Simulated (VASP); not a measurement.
Nb:

```
Nb
1.0
     0.00000    2.11500    2.11500
     2.11500    0.00000    2.11500
     2.11500    2.11500    0.00000
Nb
1
Direct
  0.00000 0.00000 0.00000
```

This isn't the form of Nb at room conditions, which is bcc.

```yaml
Program: VASP 6.6.1
Task: relaxation of cell and atoms
Functional: HSE06
Potentials_or_basis: VASP PAW PBE potentials, release 64 (Nb_sv)
Cutoff: 600 eV
k_mesh: 6 × 6 × 6
Occupations: fermi-dirac, width 0.05 eV
Spin: no spin polarisation
```

At the start: pressure -2.7 GPa; volume 18.92 Å³/atom.

Where does the relaxation end?

Over 3 steps the energy falls by 2.4 meV/atom and the volume is 18.65 Å³/atom (-1.4 %); space group Fm-3m (No. 225, to 0.1 Å) before and after.

The path:
```
step  energy change (eV)  largest force (eV/Å)  pressure (GPa)  volume (Å³)
   1              0.0000                0.0000           -2.73        18.92
   2              0.0090                0.0000            6.28        18.05
   3             -0.0024                0.0000            0.04        18.65
```

Final structure:
```
CELL_PARAMETERS angstrom
0.00000 2.10473 2.10473
2.10473 0.00000 2.10473
2.10473 2.10473 0.00000
ATOMIC_POSITIONS crystal
Nb 0.00000 0.00000 0.00000
```

Caveat: the k points lie up to 0.43 Å⁻¹ apart in the final cell, too coarse for converged energies and pressures of a metal; the PAW data sets were made with another functional, which shifts forces and pressure a little.

Time and hardware: the HSE06 cell relaxation behind this took 93 min of wall time on one MPI rank of Intel Xeon 8259CL. Command: `mpirun -np 1 vasp_std > vasp.out`. The host was shared with other jobs.
